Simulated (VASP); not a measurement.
# Cs3Pr (P-6m2) in VASP: single point with PBE

Aim: the single point of Cs3Pr with PBE.

All numbers are computed with VASP 6.6.1; they aren't measurements. Logs are shortened: lines on timing, memory, paths and dates and some standing lists are left out, and cuts for length are marked.

### 1 The cell of the first run

Symmetry: P-6m2, No. 187, hexagonal system. The conventional cell has a = 4.484 Å, b = 4.484 Å, c = 16.550 Å, α = 90.00°, β = 90.00°, γ = 120.00°. Cs (site symmetry -6m2) has 12 Cs at 4.48 to 5.33 Å within 5.9 Å. Within 5.8 Å of Cs (site symmetry 3m) lie 3 Pr at 4.45 Å and 9 Cs at 4.48 to 5.33 Å. Pr (site symmetry -6m2) has 6 Cs at 4.45 Å and 6 Pr at 4.48 Å within 5.8 Å.

The cell was generated, and may not be a known phase.

### 2 Single point, PBE

File INCAR:

```
SYSTEM = Cs3Pr
  PREC = Accurate
  ENCUT = 500
  EDIFF = 1E-6
  ISMEAR = 0
  SIGMA = 0.2
  LREAL = .FALSE.
  LASPH = .TRUE.
  NELM = 200
  ALGO = Normal
  ISIF = 2
  LWAVE = .FALSE.
  LCHARG = .FALSE.
  GGA = PE
  NBANDS = 27
  GGA_COMPAT = .FALSE.
  LMAXMIX = 6
```

File KPOINTS:

```
regular mesh
0
G
  6 6 2
  0 0 0
```

File POSCAR:

```
Cs3Pr
1.0
    4.4841988178      0.0000000031      0.0000000000
   -2.2420994116      3.8834300902      0.0000000000
    0.0000000000      0.0000000000     16.5496675950
Cs Pr
3 1
Direct
    0.0000000000      0.0000000000      0.0000000000
    0.6666666667      0.3333333333      0.7187217306
    0.6666666667      0.3333333333      0.2812782694
    0.0000000000      0.0000000000      0.5000000000
```

Potentials or basis: VASP PAW PBE potentials, release 64 (Cs_sv, Pr_3), 4f in core.

Command:

```console
> cat potpaw_PBE.64/Cs_sv/POTCAR potpaw_PBE.64/Pr_3/POTCAR > POTCAR
> mpirun -np 1 vasp_std > vasp.out
```

OUTCAR:

```text
SYSTEM = Cs3Pr
   PREC = Accurate
   ENCUT = 500
   EDIFF = 1E-6
   ISMEAR = 0
   LREAL = .FALSE.
   LASPH = .TRUE.
   NELM = 200
   ISIF = 2
   GGA = PE

 ion  position               nearest neighbor table
   1  0.000  0.000  0.000-
   2  0.667  0.333  0.719-
   3  0.667  0.333  0.281-
   4  0.000  0.000  0.500-

  LATTYP: Found a hexagonal cell.
 ALAT       =     4.4841988178
 C/A-ratio  =     3.6906632082

  Lattice vectors:

 A1 = (   4.4841988178,   0.0000000031,   0.0000000000)
 A2 = (  -2.2420994116,   3.8834300902,   0.0000000000)
 A3 = (   0.0000000000,   0.0000000000,  16.5496675950)

Analysis of symmetry for initial positions (statically):
=====================================================================
 Subroutine PRICEL returns:
 Original cell was already a primitive cell.

 Routine SETGRP: Setting up the symmetry group for a
 hexagonal supercell.

 Subroutine GETGRP returns: Found 12 space group operations
 (whereof 12 operations were pure point group operations)
 out of a pool of 24 trial point group operations.

The static configuration has the point symmetry D_3h.

Analysis of symmetry for dynamics (positions and initial velocities):
=====================================================================
 Subroutine PRICEL returns:
 Original cell was already a primitive cell.

 Routine SETGRP: Setting up the symmetry group for a
 hexagonal supercell.

 Subroutine GETGRP returns: Found 12 space group operations
 (whereof 12 operations were pure point group operations)
 out of a pool of 24 trial point group operations.

The dynamic configuration has the point symmetry D_3h.

 Subroutine INISYM returns: Found 12 space group operations
 (whereof 12 operations are pure point group operations),
 and found     1 'primitive' translations

----------------------------------------------------------------------------------------

                                     Primitive cell

  volume of cell :     288.1971

  direct lattice vectors                    reciprocal lattice vectors
     4.484198818  0.000000003  0.000000000     0.223005277  0.128752157  0.000000000
    -2.242099412  3.883430090  0.000000000    -0.000000000  0.257504314  0.000000000
     0.000000000  0.000000000 16.549667595     0.000000000  0.000000000  0.060424174

  length of vectors
     4.484198818  4.484198818 16.549667595     0.257504314  0.257504314  0.060424174

  position of ions in fractional coordinates (direct lattice)
     0.000000000  0.000000000  0.000000000
     0.666666667  0.333333333  0.718721731
     0.666666667  0.333333333  0.281278269
     0.000000000  0.000000000  0.500000000

  ion indices of the primitive-cell ions
   primitive index   ion index
                 1           1
                 2           2
                 3           3
                 4           4

----------------------------------------------------------------------------------------

 KPOINTS: regular mesh

Automatic generation of k-mesh.
 Grid dimensions read from file:
 generate k-points for:    6    6    2

 Generating k-lattice:

  Cartesian coordinates                     Fractional coordinates (reciprocal lattice)
     0.037167546  0.021458693  0.000000000     0.166666667 -0.000000000  0.000000000
    -0.000000000  0.042917386  0.000000000     0.000000000  0.166666667  0.000000000
     0.000000000  0.000000000  0.030212087     0.000000000  0.000000000  0.500000000

  Length of vectors
     0.042917386  0.042917386  0.030212087

  Shift w.r.t. Gamma in fractional coordinates (k-lattice)
     0.000000000  0.000000000  0.000000000

 Subroutine IBZKPT returns following result:
 ===========================================

 Found     14 irreducible k-points:

 Following reciprocal coordinates:
            Coordinates               Weight
  0.000000  0.000000  0.000000      1.000000
  0.166667  0.000000  0.000000      6.000000
  0.333333  0.000000  0.000000      6.000000
  0.500000  0.000000  0.000000      3.000000
  0.166667  0.166667  0.000000      6.000000
  0.333333  0.166667  0.000000     12.000000
  0.333333  0.333333  0.000000      2.000000
  0.000000  0.000000  0.500000      1.000000
  0.166667  0.000000  0.500000      6.000000
  0.333333  0.000000  0.500000      6.000000
  0.500000  0.000000  0.500000      3.000000
  0.166667  0.166667  0.500000      6.000000
  0.333333  0.166667  0.500000     12.000000
  0.333333  0.333333  0.500000      2.000000
   k-points           NKPTS =     14   k-points in BZ     NKDIM =     14   number of bands    NBANDS=     27
   number of dos      NEDOS =    301   number of ions     NIONS =      4
   total plane-waves  NPLWV = 163296
   dimension x,y,z NGX =    36 NGY =   36 NGZ =  126
   dimension x,y,z NGXF=    72 NGYF=   72 NGZF=  252
   ions per type =               3   1
   NGX,Y,Z   is equivalent  to a cutoff of  13.35, 13.35, 12.66 a.u.
   NGXF,Y,Z  is equivalent  to a cutoff of  26.69, 26.69, 25.31 a.u.
 SYSTEM =  Cs3Pr
   PREC   = accura    normal or accurate (medium, high low for compatibility)
   ISTART =      0    job   : 0-new  1-cont  2-samecut
   ICHARG =      2    charge: 1-file 2-atom 10-const
   ISPIN  =      1    spin polarized calculation?
   LNONCOLLINEAR =      F non collinear calculations
   LSORBIT =      F    spin-orbit coupling
   LASPH  =      T    aspherical Exc in radial PAW
   ENCUT  =  500.0 eV  36.75 Ry    6.06 a.u.   8.18  8.18 30.17*2*pi/ulx,y,z
   NELM   =    200;   NELMIN=  2; NELMDL= -5     # of ELM steps
   EDIFF  = 0.1E-05   stopping-criterion for ELM
   LREAL  =      F    real-space projection
[... 7 lines left out ...]
   TEBEG  =    0.0;   TEEND  =   0.0 temperature during run
   PSTRESS=    0.0 pullay stress
   NELECT =      38.0000    total number of electrons
   NUPDOWN=      -1.0000    fix difference up-down
   EMIN   =  10.00;   EMAX   =-10.00  energy-range for DOS
   EFERMI =   0.00;   METHOD = LEGACY
   ISMEAR =     0;   SIGMA  =   0.20  broadening in eV -4-tet -1-fermi 0-gaus
   EFERMI_NEDOS =   21; number of points for ismear=-14 and -15
   IALGO  =     38    algorithm
   IMIX   =      4    mixing-type and parameters
     AMIX     =   0.40;   BMIX     =  1.00
     AMIX_MAG =   1.60;   BMIX_MAG =  1.00
  volume/ion in A,a.u.               =      72.05       486.21
  Fermi-wavevector in a.u.,A,eV,Ry     =   0.833245  1.574605  9.446492  0.694298
  Thomas-Fermi vector in A             =   1.946437
   LORBIT       =      0    0 simple, 1 ext, 2 COOP (PROOUT), +10 PAW based schemes
   GGA     = PE    functional components
   LHFCALC =     F    Hartree Fock is set to
   AEXX    =    0.0000 exact exchange contribution
   IVDW    =     0    specifies the selected vdW correction
   LEPSILON=     F    determine dielectric tensor
   LRPA    =     F    only Hartree local field effects (RPA)
 non-spin polarized calculation
 Gauss-broadening in eV      SIGMA  =   0.20
  energy-cutoff  :      500.00
  volume of cell :      288.20
 maximum number of plane-waves:      7338
 NGX is ok and might be reduce to    36

 number of electron      37.9999996 magnetization

 Free energy of the ion-electron system (eV)
  ---------------------------------------------------
  ext. energy  EPLUGINS =         0.00000000
  ---------------------------------------------------
  free energy    TOTEN  =        -5.52553262 eV

  energy without entropy =       -5.35097270  energy(sigma->0) =       -5.43825266

 E-fermi :   1.5689     XC(G=0):  -6.7929

 val. band max:        1.5627685656   @ k =   0.5000   0.0000   0.0000
 cond. band min:       1.5699681147   @ k =   0.1667   0.1667   0.5000
 fundamental gap:      0.0071995491
 Fermi energy:         1.5689462588

 k-point     1 :       0.0000    0.0000    0.0000
  band No.  band energies     occupation
      1     -36.0652      2.00000
      2     -22.3541      2.00000
      3     -21.8623      2.00000
      4     -21.8620      2.00000
      5     -17.9820      2.00000
      6     -17.8399      2.00000
[... 19 lines left out ...]
     26       3.2630      0.00000
     27       3.2699      0.00000

 k-point     2 :       0.1667    0.0000    0.0000
  band No.  band energies     occupation
      1     -36.0636      2.00000
      2     -22.3407      2.00000
      3     -21.8486      2.00000
      4     -21.8484      2.00000
      5     -17.9783      2.00000
      6     -17.8695      2.00000
[... 19 lines left out ...]
     26       3.1795      0.00000
     27       3.4868      0.00000

 k-point     3 :       0.3333    0.0000    0.0000
  band No.  band energies     occupation
      1     -36.0604      2.00000
      2     -22.3136      2.00000
      3     -21.8211      2.00000
      4     -21.8210      2.00000
      5     -17.9708      2.00000
      6     -17.9277      2.00000
[... 19 lines left out ...]
     26       3.2332      0.00000
     27       3.3975      0.00000

 k-point     4 :       0.5000    0.0000    0.0000
  band No.  band energies     occupation
      1     -36.0588      2.00000
      2     -22.2999      2.00000
      3     -21.8072      2.00000
      4     -21.8071      2.00000
      5     -17.9671      2.00000
      6     -17.9564      2.00000
[... 19 lines left out ...]
     26       3.0429      0.00000
     27       3.0481      0.00000

 k-point     5 :       0.1667    0.1667    0.0000
  band No.  band energies     occupation
      1     -36.0612      2.00000
      2     -22.3204      2.00000
      3     -21.8280      2.00000
      4     -21.8279      2.00000
      5     -17.9727      2.00000
      6     -17.9077      2.00000
[... 19 lines left out ...]
     26       3.1452      0.00000
     27       3.4390      0.00000

 k-point     6 :       0.3333    0.1667    0.0000
  band No.  band energies     occupation
      1     -36.0588      2.00000
      2     -22.2999      2.00000
      3     -21.8072      2.00000
      4     -21.8071      2.00000
      5     -17.9671      2.00000
      6     -17.9418      2.00000
[... 19 lines left out ...]
     26       3.1256      0.00000
     27       3.2432      0.00000

 k-point     7 :       0.3333    0.3333    0.0000
  band No.  band energies     occupation
      1     -36.0580      2.00000
      2     -22.2930      2.00000
      3     -21.8002      2.00000
      4     -21.8002      2.00000
      5     -17.9652      2.00000
      6     -17.9224      2.00000
[... 19 lines left out ...]
     26       2.9425      0.00000
     27       3.2715      0.00000

 k-point     8 :       0.0000    0.0000    0.5000
  band No.  band energies     occupation
      1     -36.0652      2.00000
      2     -22.3541      2.00000
      3     -21.8623      2.00000
      4     -21.8620      2.00000
      5     -17.9820      2.00000
      6     -17.8399      2.00000
[... 19 lines left out ...]
     26       3.2627      0.00000
     27       3.3429      0.00000

 k-point     9 :       0.1667    0.0000    0.5000
  band No.  band energies     occupation
      1     -36.0636      2.00000
      2     -22.3407      2.00000
      3     -21.8486      2.00000
      4     -21.8484      2.00000
      5     -17.9783      2.00000
      6     -17.8695      2.00000
[... 19 lines left out ...]
     26       3.1749      0.00000
     27       3.2501      0.00000

 k-point    10 :       0.3333    0.0000    0.5000
  band No.  band energies     occupation
      1     -36.0604      2.00000
      2     -22.3136      2.00000
      3     -21.8210      2.00000
      4     -21.8210      2.00000
      5     -17.9708      2.00000
      6     -17.9277      2.00000
[... 19 lines left out ...]
     26       3.0893      0.00000
     27       3.4689      0.00000

 k-point    11 :       0.5000    0.0000    0.5000
  band No.  band energies     occupation
      1     -36.0588      2.00000
      2     -22.2999      2.00000
      3     -21.8072      2.00000
      4     -21.8071      2.00000
      5     -17.9671      2.00000
      6     -17.9564      2.00000
[... 19 lines left out ...]
     26       3.1011      0.00000
     27       3.4809      0.00000

 k-point    12 :       0.1667    0.1667    0.5000
  band No.  band energies     occupation
      1     -36.0612      2.00000
      2     -22.3204      2.00000
      3     -21.8280      2.00000
      4     -21.8279      2.00000
      5     -17.9727      2.00000
      6     -17.9077      2.00000
[... 19 lines left out ...]
     26       3.2869      0.00000
     27       3.3850      0.00000

 k-point    13 :       0.3333    0.1667    0.5000
  band No.  band energies     occupation
      1     -36.0588      2.00000
      2     -22.2999      2.00000
      3     -21.8072      2.00000
      4     -21.8071      2.00000
      5     -17.9671      2.00000
      6     -17.9418      2.00000
[... 19 lines left out ...]
     26       3.1223      0.00000
     27       3.3702      0.00000

 k-point    14 :       0.3333    0.3333    0.5000
  band No.  band energies     occupation
      1     -36.0580      2.00000
      2     -22.2930      2.00000
      3     -21.8002      2.00000
      4     -21.8002      2.00000
      5     -17.9652      2.00000
      6     -17.9224      2.00000
[... 19 lines left out ...]
     26       2.9745      0.00000
     27       3.2952      0.00000

------------------------ aborting loop because EDIFF is reached ----------------------------------------

  FORCE on cell =-STRESS in cart. coord.  units (eV):
  Direction    XX          YY          ZZ          XY          YZ          ZX
  --------------------------------------------------------------------------------------
  -------------------------------------------------------------------------------------
  Total        0.0616433      0.0616433      0.5759504     -0.0000000      0.0000000      0.0000000
  in kB        0.3426941      0.3426941      3.2018872     -0.0000000      0.0000000      0.0000000
  external PRESSURE =       1.2957584 kB  Pullay stress =       0.0000000 kB

 VOLUME and BASIS-vectors are now :
 -----------------------------------------------------------------------------
  energy-cutoff  :      500.00
  volume of cell :      288.20
      direct lattice vectors                 reciprocal lattice vectors
     4.484198818  0.000000003  0.000000000     0.223005277  0.128752157  0.000000000
    -2.242099412  3.883430090  0.000000000    -0.000000000  0.257504314  0.000000000
     0.000000000  0.000000000 16.549667595     0.000000000  0.000000000  0.060424174

 POSITION                                       TOTAL-FORCE (eV/Angst)
 -----------------------------------------------------------------------------------
      0.00000      0.00000      0.00000         0.000000      0.000000      0.000000
      2.24210      1.29448     11.89461        -0.000000     -0.000000      0.024968
      2.24210      1.29448      4.65506         0.000000     -0.000000     -0.024968
      0.00000      0.00000      8.27483         0.000000      0.000000      0.000000
 -----------------------------------------------------------------------------------
    total drift:                               -0.000000      0.000000      0.000000

  FREE ENERGIE OF THE ION-ELECTRON SYSTEM (eV)
  ---------------------------------------------------
  free  energy   TOTEN  =        -5.5255326225 eV

  energy  without entropy=       -5.3509727015  energy(sigma->0) =       -5.43825266
```

Wall time 2.5 min (1 thread of Intel Xeon Platinum 8488C (Sapphire Rapids), shared host); peak memory 0.4 GiB.

What came out:

- Free energy: -5.5255 eV
- Pressure: 0.1 GPa
- Largest force: 0.025 eV/Å
- Band gap on the k mesh: zero (bands 19 and 20 overlap by 0.76 eV)

Forces on the atoms (eV/Å):
```
Cs   0.000  0.000  0.000
Cs   0.000  0.000  0.025
Cs   0.000  0.000 -0.025
Pr   0.000  0.000  0.000
```

Levels at points of the mesh, in eV from the Fermi level:
| k point | band 15 | band 16 | band 17 | band 18 | band 19 | band 20 | band 21 | band 22 | band 23 | band 24 |
| --- | --- | --- | --- | --- | --- | --- | --- | --- | --- | --- |
| (0.00, 0.00, 0.00) | -10.00 | -10.00 | -2.52 | -1.60 | -1.17 | -0.59 | 0.78 | 0.80 | 0.95 | 0.95 |
| (0.50, 0.00, 0.00) | -10.14 | -10.14 | -0.90 | -0.37 | -0.01 | -0.01 | 0.27 | 0.45 | 1.08 | 1.27 |
| (0.00, 0.00, 0.50) | -10.00 | -10.00 | -2.48 | -1.79 | -0.88 | -0.67 | 0.47 | 0.95 | 0.95 | 1.13 |
| (0.50, 0.00, 0.50) | -10.14 | -10.14 | -0.90 | -0.39 | -0.07 | 0.13 | 0.30 | 0.64 | 0.67 | 1.14 |

Caveat: spin-orbit coupling is left out, which moves the levels of the heavy elements; the 4f electrons are frozen in the core, so they carry no moment and show no levels. Spin polarisation is off, so any magnetic state and its effect on volume and gap are missing.
